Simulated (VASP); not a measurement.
# TaW17S36 (a cell with a defect) in VASP: electric field gradients with PBE

Aim: the electric field gradients of TaW17S36 (a cell with a defect) with PBE.

Program: VASP 6.6.1. These are calculated values, not measurements. Logs are shortened: lines on timing, memory, paths and dates and some standing lists are left out, and cuts for length are marked.

## (1) The cell of the first run

The cell holds a defect, 54 atoms: a = 9.540 Å, b = 9.540 Å, c = 12.500 Å, α = 90.00°, β = 90.00°, γ = 120.00°.

## (2) Electric field gradients, PBE

Input file INCAR:

```
PREC = Accurate ; ENCUT = 520
EDIFF = 1E-8 ; ISMEAR = -1
SIGMA = 0.01 ; LREAL = Auto
LASPH = True ; NELM = 80
ALGO = Normal ; ISIF = 2
LWAVE = False ; LCHARG = False
GGA = PE ; LEFG = True
NELECT = 464.0 ; NBANDS = 266
LUSENCCL = False
```

Input file KPOINTS:

```
Automatic mesh
0
Gamma
  3 3 2
```

Input file POSCAR:

```
TaW17S36
1.0
    9.5400000000      0.0000000000      0.0000000000
   -4.7700000000      8.2618823520      0.0000000000
    0.0000000000      0.0000000000     12.5000000000
Ta W S
1 17 36
Direct
    0.1111111111      0.2222222222      0.2500000000
    0.1111111111      0.5555555556      0.2500000000
    0.1111111111      0.8888888889      0.2500000000
    0.4444444444      0.2222222222      0.2500000000
    0.4444444444      0.5555555556      0.2500000000
    0.4444444444      0.8888888889      0.2500000000
    0.7777777778      0.2222222222      0.2500000000
    0.7777777778      0.5555555556      0.2500000000
    0.7777777778      0.8888888889      0.2500000000
    0.2222222222      0.1111111111      0.7500000000
    0.2222222222      0.4444444444      0.7500000000
    0.2222222222      0.7777777778      0.7500000000
    0.5555555556      0.1111111111      0.7500000000
    0.5555555556      0.4444444444      0.7500000000
    0.5555555556      0.7777777778      0.7500000000
    0.8888888889      0.1111111111      0.7500000000
    0.8888888889      0.4444444444      0.7500000000
    0.8888888889      0.7777777778      0.7500000000
    0.1111111111      0.2222222222      0.6250000000
    0.1111111111      0.5555555556      0.6250000000
    0.1111111111      0.8888888889      0.6250000000
    0.4444444444      0.2222222222      0.6250000000
    0.4444444444      0.5555555556      0.6250000000
    0.4444444444      0.8888888889      0.6250000000
    0.7777777778      0.2222222222      0.6250000000
    0.7777777778      0.5555555556      0.6250000000
    0.7777777778      0.8888888889      0.6250000000
    0.2222222222      0.1111111111      0.1250000000
    0.2222222222      0.4444444444      0.1250000000
    0.2222222222      0.7777777778      0.1250000000
    0.5555555556      0.1111111111      0.1250000000
    0.5555555556      0.4444444444      0.1250000000
    0.5555555556      0.7777777778      0.1250000000
    0.8888888889      0.1111111111      0.1250000000
    0.8888888889      0.4444444444      0.1250000000
    0.8888888889      0.7777777778      0.1250000000
    0.1111111111      0.2222222222      0.8750000000
    0.1111111111      0.5555555556      0.8750000000
    0.1111111111      0.8888888889      0.8750000000
    0.4444444444      0.2222222222      0.8750000000
    0.4444444444      0.5555555556      0.8750000000
    0.4444444444      0.8888888889      0.8750000000
    0.7777777778      0.2222222222      0.8750000000
    0.7777777778      0.5555555556      0.8750000000
    0.7777777778      0.8888888889      0.8750000000
    0.2222222222      0.1111111111      0.3750000000
    0.2222222222      0.4444444444      0.3750000000
    0.2222222222      0.7777777778      0.3750000000
    0.5555555556      0.1111111111      0.3750000000
    0.5555555556      0.4444444444      0.3750000000
    0.5555555556      0.7777777778      0.3750000000
    0.8888888889      0.1111111111      0.3750000000
    0.8888888889      0.4444444444      0.3750000000
    0.8888888889      0.7777777778      0.3750000000
```

Potentials or basis: VASP PAW PBE potentials, release 64 (Ta_pv, W_sv, S).

Launch:

```bash
cat potpaw_PBE.64/Ta_pv/POTCAR potpaw_PBE.64/W_sv/POTCAR potpaw_PBE.64/S/POTCAR > POTCAR
mpirun -np 1 vasp_std > vasp.out
```

OUTCAR:

```text
PREC = Accurate
   ENCUT = 520
   EDIFF = 1E-8
   ISMEAR = -1
   LREAL = Auto
   LASPH = True
   NELM = 80
   ISIF = 2
   GGA = PE
   NELECT = 464.0

 ion  position               nearest neighbor table
   1  0.111  0.222  0.250-  29 2.41  47 2.41  34 2.41  46 2.41  28 2.41  52 2.41   3 3.18   9 3.18
                             4 3.18   7 3.18   5 3.18   2 3.18
   2  0.111  0.556  0.250-  30 2.41  48 2.41  35 2.41  53 2.41  29 2.41  47 2.41   3 3.18   6 3.18
                             5 3.18   8 3.18   7 3.18   1 3.18
   3  0.111  0.889  0.250-  28 2.41  46 2.41  36 2.41  30 2.41  48 2.41  54 2.41   2 3.18   4 3.18
                             8 3.18   1 3.18   6 3.18   9 3.18
   4  0.444  0.222  0.250-  32 2.41  50 2.41  46 2.41  28 2.41  49 2.41  31 2.41   3 3.18   6 3.18
                             1 3.18   5 3.18   8 3.18   7 3.18
   5  0.444  0.556  0.250-  33 2.41  51 2.41  47 2.41  29 2.41  50 2.41  32 2.41   6 3.18   2 3.18
                             1 3.18   9 3.18   4 3.18   8 3.18
   6  0.444  0.889  0.250-  31 2.41  49 2.41  48 2.41  30 2.41  33 2.41  51 2.41   2 3.18   5 3.18
                             4 3.18   3 3.18   7 3.18   9 3.18
   7  0.778  0.222  0.250-  35 2.41  53 2.41  49 2.41  31 2.41  52 2.41  34 2.41   9 3.18   1 3.18
                             6 3.18   2 3.18   8 3.18   4 3.18
   8  0.778  0.556  0.250-  36 2.41  54 2.41  50 2.41  32 2.41  53 2.41  35 2.41   9 3.18   3 3.18
                             2 3.18   7 3.18   4 3.18   5 3.18
   9  0.778  0.889  0.250-  34 2.41  52 2.41  51 2.41  33 2.41  36 2.41  54 2.41   8 3.18   7 3.18
[... 53 lines left out ...]
  53  0.889  0.444  0.375-   7 2.41   2 2.41   8 2.41
  54  0.889  0.778  0.375-   8 2.41   3 2.41   9 2.41

  LATTYP: Found a hexagonal cell.
 ALAT       =     9.5400000000
 C/A-ratio  =     1.3102725367

  Lattice vectors:

 A1 = (   9.5400000000,   0.0000000000,   0.0000000000)
 A2 = (  -4.7700000000,   8.2618823520,   0.0000000000)
 A3 = (   0.0000000000,   0.0000000000,  12.5000000000)

Analysis of symmetry for initial positions (statically):
=====================================================================
 Subroutine PRICEL returns:
 Original cell was already a primitive cell.

 Routine SETGRP: Setting up the symmetry group for a
 hexagonal supercell.

 Subroutine GETGRP returns: Found 12 space group operations
 (whereof  2 operations were pure point group operations)
 out of a pool of 24 trial point group operations.

The static configuration has the point symmetry C_1h.
 The point group associated with its full space group is D_3h.

Analysis of symmetry for dynamics (positions and initial velocities):
=====================================================================
 Subroutine PRICEL returns:
 Original cell was already a primitive cell.

 Routine SETGRP: Setting up the symmetry group for a
 hexagonal supercell.

 Subroutine GETGRP returns: Found 12 space group operations
 (whereof  2 operations were pure point group operations)
 out of a pool of 24 trial point group operations.

The dynamic configuration has the point symmetry C_1h.
 The point group associated with its full space group is D_3h.

 Subroutine INISYM returns: Found 12 space group operations
 (whereof  2 operations are pure point group operations),
 and found     1 'primitive' translations

----------------------------------------------------------------------------------------

                                     Primitive cell

  volume of cell :     985.2295

  direct lattice vectors                    reciprocal lattice vectors
     9.540000000  0.000000000  0.000000000     0.104821803  0.060518896 -0.000000000
    -4.770000000  8.261882352  0.000000000     0.000000000  0.121037792  0.000000000
     0.000000000  0.000000000 12.500000000     0.000000000 -0.000000000  0.080000000

  length of vectors
     9.540000000  9.540000000 12.500000000     0.121037792  0.121037792  0.080000000

  position of ions in fractional coordinates (direct lattice)
     0.111111111  0.222222222  0.250000000
     0.111111111  0.555555556  0.250000000
     0.111111111  0.888888889  0.250000000
     0.444444444  0.222222222  0.250000000
     0.444444444  0.555555556  0.250000000
     0.444444444  0.888888889  0.250000000
[... 46 lines left out ...]
     0.888888889  0.444444444  0.375000000
     0.888888889  0.777777778  0.375000000

[... 127 lines left out ...]
   IMIX   =      4    mixing-type and parameters
     AMIX     =   0.40;   BMIX     =  1.00
     AMIX_MAG =   1.60;   BMIX_MAG =  1.00
  volume/ion in A,a.u.               =      18.24       123.12
  Fermi-wavevector in a.u.,A,eV,Ry     =   1.273704  2.406951 22.073014  1.622321
  Thomas-Fermi vector in A             =   2.406512
   LORBIT       =      0    0 simple, 1 ext, 2 COOP (PROOUT), +10 PAW based schemes
   GGA     = PE    functional components
   LHFCALC =     F    Hartree Fock is set to
   AEXX    =    0.0000 exact exchange contribution
   IVDW    =     0    specifies the selected vdW correction
   LEPSILON=     F    determine dielectric tensor
   LRPA    =     F    only Hartree local field effects (RPA)
 non-spin polarized calculation
  energy-cutoff  :      520.00
  volume of cell :      985.23
 maximum number of plane-waves:     26586
 NGX is ok and might be reduce to    72

 number of electron     464.0000059 magnetization

 Free energy of the ion-electron system (eV)
  ---------------------------------------------------
  ext. energy  EPLUGINS =         0.00000000
  ---------------------------------------------------
  free energy    TOTEN  =      -431.62276686 eV

  energy without entropy =     -431.62034245  energy(sigma->0) =     -431.62155466

 E-fermi :   6.5108     XC(G=0): -10.7549

 val. band max:        6.5085628625   @ k =   0.0000   0.0000   0.5000
 cond. band min:       6.5561031132   @ k =   0.0000   0.0000   0.0000
 fundamental gap:      0.0475402507
 Fermi energy:         6.5108218373

 k-point     1 :       0.0000    0.0000    0.0000
  band No.  band energies     occupation
      1     -67.6699      2.00000
      2     -67.6686      2.00000
      3     -67.6519      2.00000
      4     -67.6403      2.00000
      5     -67.6403      2.00000
      6     -67.6401      2.00000
[... 1471 lines left out ...]
    243       8.7791      0.00000
    244       8.7802      0.00000
 [bands above 244 left out]

------------------------ aborting loop because EDIFF is reached ----------------------------------------

  FORCE on cell =-STRESS in cart. coord.  units (eV):
  Direction    XX          YY          ZZ          XY          YZ          ZX
  --------------------------------------------------------------------------------------
  -------------------------------------------------------------------------------------
  Total        6.1713077      6.1713077      3.5305367      0.0000000      0.0000000     -0.0000000
  in kB       10.0357628     10.0357628      5.7413486      0.0000000      0.0000000     -0.0000000
  external PRESSURE =       8.6042914 kB  Pullay stress =       0.0000000 kB

 VOLUME and BASIS-vectors are now :
 -----------------------------------------------------------------------------
  energy-cutoff  :      520.00
  volume of cell :      985.23
      direct lattice vectors                 reciprocal lattice vectors
     9.540000000  0.000000000  0.000000000     0.104821803  0.060518896 -0.000000000
    -4.770000000  8.261882352  0.000000000     0.000000000  0.121037792  0.000000000
     0.000000000  0.000000000 12.500000000     0.000000000 -0.000000000  0.080000000

 POSITION                                       TOTAL-FORCE (eV/Angst)
 -----------------------------------------------------------------------------------
      0.00000      1.83597      3.12500        -0.000000      0.000000      0.000000
     -1.59000      4.58993      3.12500        -0.016286      0.161516      0.000000
     -3.18000      7.34390      3.12500         0.131734     -0.094862      0.000000
      3.18000      1.83597      3.12500         0.148020     -0.066654      0.000000
      1.59000      4.58993      3.12500         0.016286      0.161516      0.000000
     -0.00000      7.34390      3.12500        -0.000000      0.000000      0.000000
[... 46 lines left out ...]
      6.36000      3.67195      4.68750         0.004302     -0.002484     -0.002558
      4.77000      6.42591      4.68750        -0.000000      0.004968     -0.002558
 -----------------------------------------------------------------------------------
    total drift:                                0.000000     -0.000007      0.000000

  FREE ENERGIE OF THE ION-ELECTRON SYSTEM (eV)
  ---------------------------------------------------
  free  energy   TOTEN  =      -431.6227668645 eV

  energy  without entropy=     -431.6203424492  energy(sigma->0) =     -431.62155466

 Electric field gradients (V/A^2)
---------------------------------------------------------------------
 ion       V_xx      V_yy      V_zz      V_xy      V_xz      V_yz
---------------------------------------------------------------------
   1      83.938    83.939  -167.877     0.000    -0.000     0.000
   2      88.169    53.599  -141.768    10.694    -0.000     0.000
   3      71.503    70.265  -141.768    20.316    -0.000    -0.000
   4      52.980    88.788  -141.768     9.622    -0.000     0.000
   5      88.169    53.599  -141.768   -10.694     0.000    -0.000
   6      73.648    73.648  -147.296     0.000     0.000     0.000
[... 46 lines left out ...]
  53      21.471    20.221   -41.692    -1.083     0.966    -0.558
  54      19.595    22.097   -41.692     0.001    -0.000     1.115
---------------------------------------------------------------------

 Electric field gradients after diagonalization (V/A^2)
 (convention: |V_zz| > |V_xx| > |V_yy|)
----------------------------------------------------------------------
 ion       V_xx      V_yy      V_zz     asymmetry (V_yy - V_xx)/ V_zz
----------------------------------------------------------------------
   1      83.939    83.938  -167.877       0.000
   2      91.210    50.559  -141.768       0.287
   3      91.210    50.558  -141.768       0.287
   4      91.210    50.558  -141.768       0.287
   5      91.210    50.559  -141.768       0.287
   6      73.648    73.648  -147.296       0.000
[... 46 lines left out ...]
  53      22.116    19.596   -41.712       0.060
  54      22.117    19.595   -41.712       0.060
----------------------------------------------------------------------

           NMR quadrupolar parameters

 Cq : quadrupolar parameter    Cq=e*Q*V_zz/h
 eta: asymmetry parameters     (V_yy - V_xx)/ V_zz
 Q  : nuclear electric quadrupole moment in mb (millibarn)
----------------------------------------------------------------------
 ion       Cq(MHz)       eta       Q (mb)
----------------------------------------------------------------------
   1      -0.406       0.000       1.000
   2      -0.343       0.287       1.000
   3      -0.343       0.287       1.000
   4      -0.343       0.287       1.000
   5      -0.343       0.287       1.000
   6      -0.356       0.000       1.000
[... 46 lines left out ...]
  53      -0.101       0.060       1.000
  54      -0.101       0.060       1.000
----------------------------------------------------------------------
```

Wall time 2.2 min (1 × NVIDIA H100 80GB with 1 thread of Intel Xeon 8481C, shared host); peak memory 2.2 GiB.

Results:

```yaml
Free_energy: -431.6228 eV
Largest_force: 0.565 eV/Å
Largest_electric_field_gradient_by_atom: Ta -167.9; W -141.8, -147.3, -147.9, -152.4, -151.3, -151.1 (each value once); S -44.0, -42.9, -42.5, -50.4, -42.0, -41.7 (each value once) V/Å²
```

Forces on the atoms (eV/Å):
```
Ta   0.000  0.000  0.000
W   -0.016  0.162  0.000
W    0.132 -0.095  0.000
W    0.148 -0.067  0.000
W    0.016  0.162  0.000
W    0.000  0.000  0.000
W   -0.148 -0.067  0.000
W    0.000  0.000  0.000
W   -0.132 -0.095  0.000
W   -0.003  0.002  0.000
W    0.000 -0.003  0.000
W   -0.002 -0.001  0.000
W    0.000  0.002  0.000
W   -0.002 -0.001  0.000
W    0.002 -0.001  0.000
W    0.003  0.002  0.000
W    0.002 -0.001  0.000
W    0.000  0.002  0.000
S    0.000  0.000 -0.084
S    0.005 -0.001 -0.086
S    0.002  0.005 -0.086
S   -0.003 -0.004 -0.086
S   -0.005 -0.001 -0.086
S    0.000  0.000 -0.084
S    0.003 -0.004 -0.086
S    0.000  0.000 -0.082
S   -0.002  0.005 -0.086
S    0.396 -0.229 -0.332
S    0.000  0.458 -0.332
S   -0.007 -0.004  0.019
S    0.000  0.008  0.019
S   -0.004 -0.002  0.003
S    0.007 -0.004  0.019
S   -0.396 -0.229 -0.332
S    0.004 -0.002  0.003
S    0.000  0.005  0.003
S    0.000  0.000  0.084
S    0.005 -0.001  0.086
S    0.002  0.005  0.086
S   -0.003 -0.004  0.086
S   -0.005 -0.001  0.086
S    0.000  0.000  0.084
S    0.003 -0.004  0.086
S    0.000  0.000  0.082
S   -0.002  0.005  0.086
S    0.396 -0.229  0.332
S    0.000  0.458  0.332
S   -0.007 -0.004 -0.019
S    0.000  0.008 -0.019
S   -0.004 -0.002 -0.003
S    0.007 -0.004 -0.019
S   -0.396 -0.229  0.332
S    0.004 -0.002 -0.003
S    0.000  0.005 -0.003
```

Electric field gradients, principal values (V/Å²):
```tsv
atom	least	middle	greatest (by size)
1 Ta	83.938	83.939	-167.877
2 W	50.559	91.210	-141.768
3 W	50.558	91.210	-141.768
4 W	50.558	91.210	-141.768
5 W	50.559	91.210	-141.768
6 W	73.648	73.648	-147.296
7 W	50.559	91.210	-141.768
8 W	73.932	73.933	-147.865
9 W	50.559	91.210	-141.768
10 W	76.182	76.260	-152.442
11 W	76.182	76.260	-152.442
12 W	75.384	75.924	-151.307
13 W	75.384	75.924	-151.307
14 W	75.511	75.603	-151.113
15 W	75.384	75.924	-151.307
16 W	76.182	76.260	-152.442
17 W	75.510	75.603	-151.113
18 W	75.511	75.603	-151.113
19 S	22.022	22.023	-44.045
20 S	21.369	21.550	-42.919
21 S	21.370	21.549	-42.919
22 S	21.370	21.549	-42.919
23 S	21.370	21.549	-42.919
24 S	21.262	21.263	-42.524
25 S	21.369	21.550	-42.919
26 S	21.441	21.442	-42.883
27 S	21.370	21.549	-42.919
28 S	9.585	40.840	-50.425
29 S	9.586	40.839	-50.425
30 S	20.062	21.977	-42.039
31 S	20.062	21.977	-42.039
32 S	19.595	22.117	-41.712
33 S	20.062	21.976	-42.039
34 S	9.586	40.839	-50.425
35 S	19.596	22.116	-41.712
36 S	19.595	22.117	-41.712
37 S	22.022	22.023	-44.045
38 S	21.369	21.550	-42.919
39 S	21.370	21.549	-42.919
40 S	21.370	21.549	-42.919
41 S	21.370	21.549	-42.919
42 S	21.262	21.263	-42.524
43 S	21.369	21.550	-42.919
44 S	21.441	21.442	-42.883
45 S	21.370	21.549	-42.919
46 S	9.585	40.840	-50.425
47 S	9.586	40.839	-50.425
48 S	20.062	21.977	-42.039
49 S	20.062	21.977	-42.039
50 S	19.595	22.117	-41.712
51 S	20.062	21.976	-42.039
52 S	9.586	40.839	-50.425
53 S	19.596	22.116	-41.712
54 S	19.595	22.117	-41.712
```

Caveat: the cell carries a net charge on a neutralising background, which shifts energy and pressure; the cell is charged against a uniform background, so pressure and absolute levels hang on convention; without QUAD_EFG the Cq values of the log hold for a quadrupole moment of 1 mb, not for the nuclei; spin-orbit coupling is left out, which moves the levels of the heavy elements.
